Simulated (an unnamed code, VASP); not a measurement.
Si: VASP beside the unnamed code

```xyz
4
Lattice="4.0953 0.0000 0.0000 -2.0476 3.5466 0.0000 0.0000 0.0000 5.4193" Properties=species:S:1:pos:R:3 pbc="T T T"
Si    0.0000    2.3644    0.3158
Si    2.0476    1.1822    3.0254
Si    0.0000    2.3644    2.3939
Si    2.0476    1.1822    5.1035
```

Alike in both runs: task single point; functional LDA; k mesh 12 × 12 × 6; occupations gaussian, width 0.03 eV; no spin polarisation.

|  | VASP | unnamed code |
| --- | --- | --- |
| version | VASP 6.6.1 | unnamed code |
| potentials or method | VASP PAW LDA potentials, release 64 (Si), cutoff 520 eV | scalar-relativistic, plane waves, PAW |
| valence electrons in the cell | 16 | 16 |

|  | VASP | unnamed code | unnamed code less VASP |
| --- | --- | --- | --- |
| gap on the k mesh at the Fermi level (eV) | none | none | - |
| pressure (GPa) | 5.9 | 5.9 | -0.03 |
| traceless stress, the component that is largest in VASP (GPa) | 37.66 | 37.61 | -0.050 |
| rms of the force components (eV/Å) | 1.925 | 1.926 | +0.0013 |

LDA's correlation is that of Perdew and Zunger in VASP and of Perdew and Wang (1992) in the unnamed code. Atom by atom the forces differ by 0.001 eV/Å (rms over components). A gap of «none» marks a metal or a gap that the smearing closes.

Run times:

|  | VASP | unnamed code |
| --- | --- | --- |
| wall time | not given | 4.1 s |
| run on | 1 core | 2 threads |
| processor | Intel Xeon Platinum 8488C (Sapphire Rapids) | Arm Neoverse N1 |
| launch command | `mpirun -np 1 vasp_std > vasp.out` | `dft run input.yaml --threads 2 --pin off --max-ram 4096MiB --backend cpu --events-out ev --progress --plain --runs-dir out` |

Each run was timed once on a shared host, so it is rough. A time includes anything else that the run computed. The unnamed code was a development build. These times show the scale of the cost.
